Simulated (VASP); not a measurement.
# CoSi2 (C2/m) in VASP: single point with PBE

Aim: the single point of CoSi2 with PBE.

Program: VASP 6.6.1. These are calculated values, not measurements. Logs are shortened: lines on timing, memory, paths and dates and some standing lists are left out, and cuts for length are marked.

### Step 1. The cell of the first run

The typed cell holds 3 atoms: a = 3.868 Å, b = 3.868 Å, c = 3.783 Å, α = 59.21°, β = 120.79°, γ = 120.00°.

### Step 2. Single point, PBE

Input file INCAR:

```
SYSTEM = CoSi2
PREC = Accurate
ENCUT = 600
EDIFF = 1E-6
ISMEAR = 0
SIGMA = 0.1
LREAL = .False.
LASPH = .True.
NELM = 120
ALGO = Normal
ISIF = 2
LWAVE = .False.
LCHARG = .False.
GGA = PE
NBANDS = 16
GGA_COMPAT = .False.
```

Input file KPOINTS:

```
Automatic mesh
0
Gamma
  9 9 11
  0 0 0
```

Input file POSCAR:

```
CoSi2
1.0
    3.8677057048      0.0000002135     -0.0016913255
   -1.9338526675      3.3495315015      0.0016913255
   -1.9351734531      1.1172729141      3.0529976835
Co Si
1 2
Direct
    0.0000000000      0.0000000000      0.0000000000
    0.2530642673      0.7469357327      0.7596323822
    0.7469357327      0.2530642673      0.2403676178
```

Potentials or basis: VASP PAW PBE potentials, release 64 (Co, Si).

On the command line:

```sh
$ cat potpaw_PBE.64/Co/POTCAR potpaw_PBE.64/Si/POTCAR > POTCAR
$ mpirun -np 1 vasp_std > vasp.out
```

OUTCAR:

```text
SYSTEM = CoSi2
   PREC = Accurate
   ENCUT = 600
   EDIFF = 1E-6
   ISMEAR = 0
   LREAL = .False.
   LASPH = .True.
   NELM = 120
   ISIF = 2
   GGA = PE

 ion  position               nearest neighbor table
   1  0.000  0.000  0.000-   2 2.32   3 2.32   3 2.35   2 2.35   3 2.35   2 2.35   3 2.35   2 2.35

   2  0.253  0.747  0.760-   1 2.32   1 2.35   1 2.35   1 2.35   3 2.67   3 2.67   3 2.67   3 2.74
                             3 2.74   3 2.74
   3  0.747  0.253  0.240-   1 2.32   1 2.35   1 2.35   1 2.35   2 2.67   2 2.67   2 2.67   2 2.74
                             2 2.74   2 2.74

  LATTYP: Found a base centered monoclinic cell.
 ALAT       =     6.4972803744
 B/A-ratio  =     0.5952807716
 C/A-ratio  =     0.5823026216
 COS(beta)  =    -0.5552215177

  Lattice vectors:

 A1 = (   0.0013207856,   2.2322585874,  -3.0513063580)
 A2 = (  -1.9325322517,  -1.1172731276,  -3.0513063580)
 A3 = (  -1.9351734531,   1.1172729141,   3.0529976835)

Analysis of symmetry for initial positions (statically):
=====================================================================
 Subroutine PRICEL returns:
 Original cell was already a primitive cell.

 Routine SETGRP: Setting up the symmetry group for a
 base centered monoclinic supercell.

 Subroutine GETGRP returns: Found  4 space group operations
 (whereof  4 operations were pure point group operations)
 out of a pool of  4 trial point group operations.

The static configuration has the point symmetry C_2h.

Analysis of symmetry for dynamics (positions and initial velocities):
=====================================================================
 Subroutine PRICEL returns:
 Original cell was already a primitive cell.

 Routine SETGRP: Setting up the symmetry group for a
 base centered monoclinic supercell.

 Subroutine GETGRP returns: Found  4 space group operations
 (whereof  4 operations were pure point group operations)
 out of a pool of  4 trial point group operations.

The dynamic configuration has the point symmetry C_2h.

 Subroutine INISYM returns: Found  4 space group operations
 (whereof  4 operations are pure point group operations),
 and found     1 'primitive' translations

----------------------------------------------------------------------------------------

                                     Primitive cell

  volume of cell :      39.5370

  direct lattice vectors                    reciprocal lattice vectors
     3.867705705  0.000000213 -0.001691325     0.258598999  0.149246994  0.109297264
    -1.933852668  3.349531502  0.001691325    -0.000047812  0.298576800 -0.109297264
    -1.935173453  1.117272914  3.052997684     0.000143287 -0.000082727  0.327668023

  length of vectors
     3.867706075  3.867706075  3.783383395     0.317952826  0.317952826  0.327668065

  position of ions in fractional coordinates (direct lattice)
     0.000000000  0.000000000  0.000000000
     0.253064267  0.746935733  0.759632382
     0.746935733  0.253064267  0.240367618

  ion indices of the primitive-cell ions
   primitive index   ion index
                 1           1
                 2           2
                 3           3

----------------------------------------------------------------------------------------

 KPOINTS: Automatic mesh

Automatic generation of k-mesh.
 Grid dimensions read from file:
 generate k-points for:    9    9   11

 Generating k-lattice:

  Cartesian coordinates                     Fractional coordinates (reciprocal lattice)
     0.028733222  0.016582999  0.012144140     0.111111111  0.000000000  0.000000000
    -0.000005312  0.033175200 -0.012144140     0.000000000  0.111111111 -0.000000000
     0.000013026 -0.000007521  0.029788002     0.000000000  0.000000000  0.090909091

  Length of vectors
     0.035328092  0.035328092  0.029788006

  Shift w.r.t. Gamma in fractional coordinates (k-lattice)
     0.000000000  0.000000000  0.000000000

 Subroutine IBZKPT returns following result:
 ===========================================

 Found    250 irreducible k-points:

 Following reciprocal coordinates:
            Coordinates               Weight
  0.000000  0.000000  0.000000      1.000000
  0.111111  0.000000  0.000000      4.000000
  0.222222  0.000000 -0.000000      4.000000
  0.333333  0.000000  0.000000      4.000000
  0.444444  0.000000 -0.000000      4.000000
  0.111111  0.111111  0.000000      2.000000
[... 16 lines left out ...]
 -0.333333  0.333333 -0.000000      2.000000
  0.444444  0.444444  0.000000      2.000000
 [... further k-points ...]
   k-points           NKPTS =    250   k-points in BZ     NKDIM =    250   number of bands    NBANDS=     16
   number of dos      NEDOS =    301   number of ions     NIONS =      3
   total plane-waves  NPLWV =  30720
   dimension x,y,z NGX =    32 NGY =   32 NGZ =   30
   dimension x,y,z NGXF=    64 NGYF=   64 NGZF=   60
   ions per type =               1   2
   NGX,Y,Z   is equivalent  to a cutoff of  13.75, 13.75, 13.18 a.u.
   NGXF,Y,Z  is equivalent  to a cutoff of  27.51, 27.51, 26.36 a.u.
 SYSTEM =  CoSi2
   PREC   = accura    normal or accurate (medium, high low for compatibility)
   ISTART =      0    job   : 0-new  1-cont  2-samecut
   ICHARG =      2    charge: 1-file 2-atom 10-const
   ISPIN  =      1    spin polarized calculation?
   LNONCOLLINEAR =      F non collinear calculations
   LSORBIT =      F    spin-orbit coupling
   LASPH  =      T    aspherical Exc in radial PAW
   ENCUT  =  600.0 eV  44.10 Ry    6.64 a.u.   7.72  7.72  7.56*2*pi/ulx,y,z
   NELM   =    120;   NELMIN=  2; NELMDL= -5     # of ELM steps
   EDIFF  = 0.1E-05   stopping-criterion for ELM
   LREAL  =      F    real-space projection
   EDIFFG = 0.1E-04   stopping-criterion for IOM
   NSW    =      0    number of steps for IOM
   IBRION =     -1    ionic relax: 0-MD 1-quasi-New 2-CG
   NFREE  =      0    steps in history (QN), initial steepest desc. (CG)
   ISIF   =      2    stress and relaxation
   ISYM   =      2    0-nonsym 1-usesym 2-fastsym
   POTIM  = 0.5000    time-step for ionic-motion
   TEBEG  =    0.0;   TEEND  =   0.0 temperature during run
   PSTRESS=    0.0 pullay stress
   NELECT =      17.0000    total number of electrons
   NUPDOWN=      -1.0000    fix difference up-down
   EMIN   =  10.00;   EMAX   =-10.00  energy-range for DOS
   EFERMI =   0.00;   METHOD = LEGACY
   ISMEAR =     0;   SIGMA  =   0.10  broadening in eV -4-tet -1-fermi 0-gaus
   EFERMI_NEDOS =   21; number of points for ismear=-14 and -15
   IALGO  =     38    algorithm
   IMIX   =      4    mixing-type and parameters
     AMIX     =   0.40;   BMIX     =  1.00
     AMIX_MAG =   1.60;   BMIX_MAG =  1.00
  volume/ion in A,a.u.               =      13.18        88.94
  Fermi-wavevector in a.u.,A,eV,Ry     =   1.235634  2.335010 20.773271  1.526792
  Thomas-Fermi vector in A             =   2.370276
   LORBIT       =      0    0 simple, 1 ext, 2 COOP (PROOUT), +10 PAW based schemes
   GGA     = PE    functional components
   LHFCALC =     F    Hartree Fock is set to
   AEXX    =    0.0000 exact exchange contribution
   IVDW    =     0    specifies the selected vdW correction
   LEPSILON=     F    determine dielectric tensor
   LRPA    =     F    only Hartree local field effects (RPA)
 non-spin polarized calculation
 Gauss-broadening in eV      SIGMA  =   0.10
  energy-cutoff  :      600.00
  volume of cell :       39.54
 maximum number of plane-waves:      1343
   NGX = 15   NGY = 15   NGZ = 15

 number of electron      17.0000000 magnetization

 Free energy of the ion-electron system (eV)
  ---------------------------------------------------
  ext. energy  EPLUGINS =         0.00000000
  ---------------------------------------------------
  free energy    TOTEN  =       -19.26230526 eV

  energy without entropy =      -19.25587026  energy(sigma->0) =      -19.25908776

 E-fermi :   9.6935     XC(G=0): -11.6151

 val. band max:        9.6872721868   @ k =  -0.2222   0.2222   0.0000
 cond. band min:       9.6957674091   @ k =  -0.4444  -0.0000   0.0909
 fundamental gap:      0.0084952223
 Fermi energy:         9.6934691832

 k-point     1 :       0.0000    0.0000    0.0000
  band No.  band energies     occupation
      1      -3.1949      2.00000
      2       5.7011      2.00000
      3       5.7065      2.00000
      4       5.8853      2.00000
      5       7.8992      2.00000
      6       7.9024      2.00000
[... 8 lines left out ...]
     15      15.3770      0.00000
     16      15.4029      0.00000

 k-point     2 :       0.1111    0.0000    0.0000
  band No.  band energies     occupation
      1      -3.0142      2.00000
      2       5.2429      2.00000
      3       5.7718      2.00000
      4       5.9293      2.00000
      5       7.8472      2.00000
      6       7.8546      2.00000
[... 8 lines left out ...]
     15      14.9259      0.00000
     16      15.1527      0.00000

 k-point     3 :       0.2222    0.0000   -0.0000
  band No.  band energies     occupation
      1      -2.4779      2.00000
      2       4.0784      2.00000
      3       5.9539      2.00000
      4       6.0756      2.00000
      5       7.7537      2.00000
      6       7.7888      2.00000
[... 8 lines left out ...]
     15      16.0781      0.00000
     16      16.7163      0.00000

 k-point     4 :       0.3333    0.0000    0.0000
  band No.  band energies     occupation
      1      -1.6051      2.00000
      2       2.5853      2.00000
      3       6.1602      2.00000
      4       6.2218      2.00000
      5       7.7848      2.00000
      6       7.8555      2.00000
[... 8 lines left out ...]
     15      17.6346      0.00000
     16      18.4619      0.00000

 k-point     5 :       0.4444    0.0000   -0.0000
  band No.  band energies     occupation
      1      -0.4460      2.00000
      2       1.0514      2.00000
      3       6.2758      2.00000
      4       6.2875      2.00000
      5       7.6594      2.00000
      6       8.0348      2.00000
[... 8 lines left out ...]
     15      19.3463      0.00000
     16      20.3669      0.00000

 k-point     6 :       0.1111    0.1111    0.0000
  band No.  band energies     occupation
      1      -2.7186      2.00000
      2       4.6969      2.00000
      3       5.6940      2.00000
      4       6.0760      2.00000
      5       7.6529      2.00000
      6       7.9092      2.00000
[... 8 lines left out ...]
     15      15.7672      0.00000
     16      16.4831      0.00000

 k-point     7 :       0.2222    0.1111    0.0000
  band No.  band energies     occupation
      1      -2.0734      2.00000
      2       3.6049      2.00000
      3       5.6560      2.00000
      4       6.3136      2.00000
      5       7.4725      2.00000
      6       7.9590      2.00000
[... 8 lines left out ...]
     15      16.5260      0.00000
     16      18.4331      0.00000

 k-point     8 :       0.3333    0.1111   -0.0000
  band No.  band energies     occupation
      1      -1.1043      2.00000
      2       2.1700      2.00000
      3       5.7340      2.00000
      4       6.4430      2.00000
      5       7.5138      2.00000
      6       7.6731      2.00000
[... 8 lines left out ...]
     15      18.1038      0.00000
     16      20.0833      0.00000

 k-point     9 :       0.4444    0.1111   -0.0000
  band No.  band energies     occupation
      1       0.0913      2.00000
      2       0.7414      2.00000
      3       5.9133      2.00000
      4       6.3662      2.00000
      5       7.1865      2.00000
      6       7.9567      2.00000
[... 8 lines left out ...]
     15      19.0965      0.00000
     16      20.1239      0.00000
[... 172 lines left out ...]
 k-point    19 :      -0.2222    0.2222    0.0000
  band No.  band energies     occupation
      1      -2.2262      2.00000
      2       4.4801      2.00000
      3       5.7361      2.00000
      4       5.9080      2.00000
      5       6.8497      2.00000
      6       8.1148      2.00000
[... 8 lines left out ...]
     15      17.6946      0.00000
     16      18.0957      0.00000

 k-point    20 :       0.3333    0.3333    0.0000
  band No.  band energies     occupation
      1       0.7980      2.00000
      2       1.5967      2.00000
      3       3.6922      2.00000
      4       6.2347      2.00000
      5       6.6710      2.00000
      6       7.3634      2.00000
[... 8 lines left out ...]
     15      18.7431      0.00000
     16      19.1371      0.00000

 k-point    21 :       0.4444    0.3333   -0.0000
  band No.  band energies     occupation
      1       0.7642      2.00000
      2       2.0334      2.00000
      3       3.5900      2.00000
      4       5.9308      2.00000
      5       6.4277      2.00000
      6       7.7217      2.00000
[... 8 lines left out ...]
     15      20.0495      0.00000
     16      20.5547      0.00000

 k-point    22 :      -0.4444    0.3333    0.0000
  band No.  band energies     occupation
      1      -0.2413      2.00000
      2       3.1475      2.00000
      3       4.2026      2.00000
      4       5.8724      2.00000
      5       6.2115      2.00000
      6       7.8983      2.00000
[... 8 lines left out ...]
     15      19.8087      0.00000
     16      22.0491      0.00000

 k-point    23 :      -0.3333    0.3333   -0.0000
  band No.  band energies     occupation
      1      -1.0599      2.00000
      2       3.7762      2.00000
      3       5.1374      2.00000
      4       5.8220      2.00000
      5       6.0665      2.00000
      6       8.2939      2.00000
[... 8 lines left out ...]
     15      18.1383      0.00000
     16      20.7948      0.00000

 k-point    24 :       0.4444    0.4444    0.0000
  band No.  band energies     occupation
      1       0.8600      2.00000
      2       2.8028      2.00000
      3       2.9660      2.00000
      4       5.8464      2.00000
      5       6.3619      2.00000
      6       7.7540      2.00000
[... 8 lines left out ...]
     15      20.4442      0.00000
     16      21.1555      0.00000

 [... further k-points ...]
[... 5 lines left out ...]
  --------------------------------------------------------------------------------------
  -------------------------------------------------------------------------------------
  Total       -1.6861387     -1.6986194     -0.0569945     -0.0108086     -0.0010230      0.0017719
  in kB      -68.3282718    -68.8340325     -2.3096173     -0.4380016     -0.0414573      0.0718046
  external PRESSURE =     -46.4906405 kB  Pullay stress =       0.0000000 kB

 VOLUME and BASIS-vectors are now :
 -----------------------------------------------------------------------------
  energy-cutoff  :      600.00
  volume of cell :       39.54
      direct lattice vectors                 reciprocal lattice vectors
     3.867705705  0.000000213 -0.001691325     0.258598999  0.149246994  0.109297264
    -1.933852668  3.349531502  0.001691325    -0.000047812  0.298576800 -0.109297264
    -1.935173453  1.117272914  3.052997684     0.000143287 -0.000082727  0.327668023

 POSITION                                       TOTAL-FORCE (eV/Angst)
 -----------------------------------------------------------------------------------
      0.00000      0.00000      0.00000         0.000000     -0.000000      0.000000
     -1.93571      3.35060      2.31999        -0.000467      0.000270      0.000230
      1.93439      1.11620      0.73301         0.000467     -0.000270     -0.000230
 -----------------------------------------------------------------------------------
    total drift:                                0.000000      0.000000      0.000000

  FREE ENERGIE OF THE ION-ELECTRON SYSTEM (eV)
  ---------------------------------------------------
  free  energy   TOTEN  =       -19.2623052580 eV

  energy  without entropy=      -19.2558702621  energy(sigma->0) =      -19.25908776
```

Wall time 86 s (1 thread of Intel Xeon Platinum 8488C (Sapphire Rapids), shared host); peak memory 0.32 GiB.

What came out:

- Free energy: -19.2623 eV
- Pressure: -4.6 GPa
- Band gap on the k mesh: zero (an odd number of electrons rules out a gap without spin polarisation)

Caveat: the cell stands under tension; the run has no spin polarisation.
